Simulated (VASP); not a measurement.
# C in VASP: single point with PBE+D3(BJ)

Aim: the single point of C with PBE+D3(BJ).

All numbers are computed with VASP 6.6.1; they aren't measurements. Logs are shortened: lines on timing, memory, paths and dates and some standing lists are left out, and cuts for length are marked.

### 1 The cell of the first run

The cell holds a slab with vacuum, 4 atoms: a = 2.466 Å, b = 2.466 Å, c = 17.500 Å, α = 90.00°, β = 90.00°, γ = 120.00°.

### 2 Single point, PBE+D3(BJ)

INCAR

```
PREC = Accurate ; ENCUT = 520
EDIFF = 1E-6 ; ISMEAR = 0
SIGMA = 0.1 ; LREAL = False
LASPH = True ; NELM = 120
ALGO = Normal ; ISIF = 2
LWAVE = False ; LCHARG = False
LDIPOL = True ; IDIPOL = 3
DIPOL = 0.5 0.5 0.360 ; GGA = PE
IVDW = 12 ; NBANDS = 16
GGA_COMPAT = False ; NELMDL = -8
```

KPOINTS

```
regular mesh
0
Gamma
  15 15 1
```

POSCAR

```
C
1.0
    2.4656524409      0.0000000000      0.0000000000
   -1.2328262205      2.1353176508      0.0000000000
    0.0000000000      0.0000000000     17.5000663883
C
4
Direct
    0.6666666667      0.3333333333      0.2571437784
    0.3333333333      0.6666666667      0.2571418816
    0.6666666667      0.6666666667      0.4634306070
    1.0000000000      0.3333333333      0.4634287102
```

Potentials or basis: VASP PAW PBE potentials, release 64 (C).

On the command line:

```console
$ cat potpaw_PBE.64/C/POTCAR > POTCAR
$ mpirun -np 1 vasp_std > vasp.out
```

OUTCAR:

```text
PREC = Accurate
   ENCUT = 520
   EDIFF = 1E-6
   ISMEAR = 0
   LREAL = False
   LASPH = True
   NELM = 120
   ISIF = 2
   GGA = PE
   IVDW = 12
   NELMDL = -8
 IVDW          = 12

 ion  position               nearest neighbor table
   1  0.667  0.333  0.257-   2 1.42   2 1.42   2 1.42
   2  0.333  0.667  0.257-   1 1.42   1 1.42   1 1.42
   3  0.667  0.667  0.463-   4 1.42   4 1.42   4 1.42
   4  0.000  0.333  0.463-   3 1.42   3 1.42   3 1.42

  LATTYP: Found a hexagonal cell.
 ALAT       =     2.4656524409
 C/A-ratio  =     7.0975398227

  Lattice vectors:

 A1 = (   2.4656524409,   0.0000000000,   0.0000000000)
 A2 = (  -1.2328262205,   2.1353176508,   0.0000000000)
 A3 = (   0.0000000000,   0.0000000000,  17.5000663883)

Analysis of symmetry for initial positions (statically):
=====================================================================
 Subroutine PRICEL returns:
 Original cell was already a primitive cell.

 Routine SETGRP: Setting up the symmetry group for a
 hexagonal supercell.

 Subroutine GETGRP returns: Found  4 space group operations
 (whereof  2 operations were pure point group operations)
 out of a pool of 24 trial point group operations.

The static configuration has the point symmetry C_1h.
 The point group associated with its full space group is C_2h.

Analysis of symmetry for dynamics (positions and initial velocities):
=====================================================================
 Subroutine PRICEL returns:
 Original cell was already a primitive cell.

 Routine SETGRP: Setting up the symmetry group for a
 hexagonal supercell.

 Subroutine GETGRP returns: Found  4 space group operations
 (whereof  2 operations were pure point group operations)
 out of a pool of 24 trial point group operations.

The dynamic configuration has the point symmetry C_1h.
 The point group associated with its full space group is C_2h.

 Subroutine INISYM returns: Found  4 space group operations
 (whereof  2 operations are pure point group operations),
 and found     1 'primitive' translations

----------------------------------------------------------------------------------------

                                     Primitive cell

  volume of cell :      92.1370

  direct lattice vectors                    reciprocal lattice vectors
     2.465652441  0.000000000  0.000000000     0.405572166  0.234157199  0.000000000
    -1.232826221  2.135317651  0.000000000     0.000000000  0.468314398  0.000000000
     0.000000000  0.000000000 17.500066388     0.000000000  0.000000000  0.057142640
[... 99 lines left out ...]
   NELECT =      16.0000    total number of electrons
   NUPDOWN=      -1.0000    fix difference up-down
   EMIN   =  10.00;   EMAX   =-10.00  energy-range for DOS
   EFERMI =   0.00;   METHOD = LEGACY
   ISMEAR =     0;   SIGMA  =   0.10  broadening in eV -4-tet -1-fermi 0-gaus
   EFERMI_NEDOS =   21; number of points for ismear=-14 and -15
   IALGO  =     38    algorithm
   IMIX   =      4    mixing-type and parameters
     AMIX     =   0.40;   BMIX     =  1.00
     AMIX_MAG =   1.60;   BMIX_MAG =  1.00
  volume/ion in A,a.u.               =      23.03       155.44
  Fermi-wavevector in a.u.,A,eV,Ry     =   0.913349  1.725980 11.350070  0.834207
  Thomas-Fermi vector in A             =   2.037850
   LORBIT       =      0    0 simple, 1 ext, 2 COOP (PROOUT), +10 PAW based schemes
   GGA     = PE    functional components
   LHFCALC =     F    Hartree Fock is set to
   AEXX    =    0.0000 exact exchange contribution
   IVDW    =    12    specifies the selected vdW correction
   LEPSILON=     F    determine dielectric tensor
   LRPA    =     F    only Hartree local field effects (RPA)
 non-spin polarized calculation
 Gauss-broadening in eV      SIGMA  =   0.10
  energy-cutoff  :      520.00
  volume of cell :       92.14
 maximum number of plane-waves:      2516
   NGX =  9   NGY =  9   NGZ = 65

 dipolmoment           0.000000      0.000000      0.000182 electrons x Angstroem

 number of electron      15.9999997 magnetization

 dipolmoment           0.000000      0.000000     -0.000131 electrons x Angstroem

 Free energy of the ion-electron system (eV)
  ---------------------------------------------------
  ext. energy  EPLUGINS =         0.00000000
  ---------------------------------------------------
  free energy    TOTEN  =       -36.88867746 eV

  energy without entropy =      -36.88844944  energy(sigma->0) =      -36.88856345

 E-fermi :  -0.8245     XC(G=0):  -4.4779

 val. band max:       -0.9482721230   @ k =   0.3333   0.3333   0.0000
 cond. band min:      -0.7010750880   @ k =   0.3333   0.3333   0.0000
 fundamental gap:      0.2471970349
 Fermi energy:        -0.8244528614

 k-point     1 :       0.0000    0.0000    0.0000
  band No.  band energies     occupation
      1     -20.3843      2.00000
      2     -20.3010      2.00000
      3      -8.7663      2.00000
      4      -8.1022      2.00000
      5      -3.8632      2.00000
      6      -3.8630      2.00000
[... 433 lines left out ...]
      3      -9.5690      2.00000
      4      -9.5386      2.00000
      5      -6.6708      2.00000
      6      -6.6602      2.00000
[... 8 lines left out ...]
     15       7.4966      0.00000
     16       8.2855      0.00000

 [... further k-points ...]

------------------------ aborting loop because EDIFF is reached ----------------------------------------

 vacuum level on the upper side and lower side of the slab       (xc-potential included)        -0.168        -0.167

 Edisp (eV)   -0.45604

 E8    (eV) :    -0.1354

  FORCE on cell =-STRESS in cart. coord.  units (eV):
  Direction    XX          YY          ZZ          XY          YZ          ZX
  --------------------------------------------------------------------------------------
  -------------------------------------------------------------------------------------
  Total       0.14325     0.12266    -0.14455    -0.00000     0.00000     0.02825
  in kB       2.49095     2.13288    -2.51355    -0.00000     0.00000     0.49120
  external pressure =        0.70 kB  Pullay stress =        0.00 kB

 VOLUME and BASIS-vectors are now :
 -----------------------------------------------------------------------------
  energy-cutoff  :      520.00
  volume of cell :       92.14
      direct lattice vectors                 reciprocal lattice vectors
     2.465652441  0.000000000  0.000000000     0.405572166  0.234157199  0.000000000
    -1.232826221  2.135317651  0.000000000     0.000000000  0.468314398  0.000000000
     0.000000000  0.000000000 17.500066388     0.000000000  0.000000000  0.057142640

 POSITION                                       TOTAL-FORCE (eV/Angst)
 -----------------------------------------------------------------------------------
      1.23283      0.71177      4.50003        -0.003911      0.000868      0.016452
     -0.00000      1.42355      4.50000        -0.003911     -0.000868      0.016452
      0.82188      1.42355      8.11007         0.003911     -0.000868     -0.016452
     -0.41094      0.71177      8.11003         0.003911      0.000868     -0.016452
 -----------------------------------------------------------------------------------
    total drift:                               -0.000003      0.000003     -0.029662

  FREE ENERGIE OF THE ION-ELECTRON SYSTEM (eV)
  ---------------------------------------------------
  free  energy   TOTEN  =       -37.3447145841 eV

  energy  without entropy=      -37.3444865627  energy(sigma->0) =      -37.34460057

 vacuum level on the upper side and lower side of the slab         3.358         3.361
```

stdout:

```text
POSCAR found type information on POSCAR C
 POSCAR found :  1 types and       4 ions
 scaLAPACK will be used
 LDA part: xc-table for (Slater+PW92), standard interpolation
 POSCAR, INCAR and KPOINTS ok, starting setup
 FFT: planning ... GRIDC
 FFT: planning ... GRID_SOFT
 FFT: planning ... GRID
 WAVECAR not read
 entering main loop
```

It took 2.6 min on 1 thread of Intel Xeon 8481C, shared host; peak memory 0.24 GiB.

What came out:

```
Free energy                : -37.3447 eV
Largest force              : 0.017 eV/Å
Dispersion energy per atom : -0.114 eV
```

Forces in eV/Å, atoms in the order of the input:
```
C   -0.004  0.001  0.016
C   -0.004 -0.001  0.016
C    0.004 -0.001 -0.016
C    0.004  0.001 -0.016
```
